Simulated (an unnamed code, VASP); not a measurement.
## Two plane-wave programs on HfO2

```xyz
12
Lattice="5.1180 0.0000 0.0000 0.0000 5.1857 0.0000 -0.8587 0.0000 5.0575" Properties=species:S:1:pos:R:3 pbc="T T T"
Hf    1.2346    0.2085    1.0520
Hf    3.4540    2.8014    1.4767
Hf    3.0247    4.9772    4.0054
Hf    0.8053    2.3843    3.5808
O     1.8665    3.9378    2.4567
O     2.8222    1.3449    0.0721
O     2.3929    1.2479    2.6008
O     1.4371    3.8408    4.9854
O     0.1415    1.8632    1.6121
O     4.5471    4.4560    0.9166
O     4.1178    3.3225    3.4453
O    -0.2878    0.7297    4.1409
```

Change from the starting cell: z stretched by -3 %, ions relaxed.

Alike in both runs: functional PBE; k mesh 6 × 6 × 6; occupations fermi-dirac, width 0.02 eV; no spin polarisation.

The unnamed code relaxed the structure, and its values are those at the end. VASP's run is a single point on that final structure, the one shown.

|  | VASP | unnamed code |
| --- | --- | --- |
| version | VASP 6.6.1 | unnamed code |
| potentials or method | VASP PAW PBE potentials, release 64 (Hf_pv, O) | plane-wave PAW, scalar-relativistic |
| plane-wave cutoff (eV) | 520 | 420 |
| valence electrons in the cell | 88 | 152 |

```csv
,VASP,unnamed code,unnamed code less VASP
gap on the k mesh at the Fermi level (eV),4.24,4.27,+0.035
pressure (GPa),6.4,9.8,+3.35
rms of the force components (eV/Å),0.041,0.009,-0.0321
```

VASP's potentials hold 88 valence electrons a cell and the unnamed code's 152, so a difference there can come from the potentials and not from the codes. The unnamed code's warnings: stress scf threshold loose.

Spin-orbit coupling is off throughout.

Time and hardware:

- unnamed code: 52 s of wall time on 4 threads of an Intel Xeon Platinum 8375C (Ice Lake), started by `dft run input.yaml --threads 4 --pin off --max-ram 8192MiB --backend cpu --events-out ev --progress --plain --runs-dir out`.

Each run was timed once on a shared host, so it is rough. The unnamed code's time covers its whole relaxation, of 6 steps. The unnamed code was a development build.
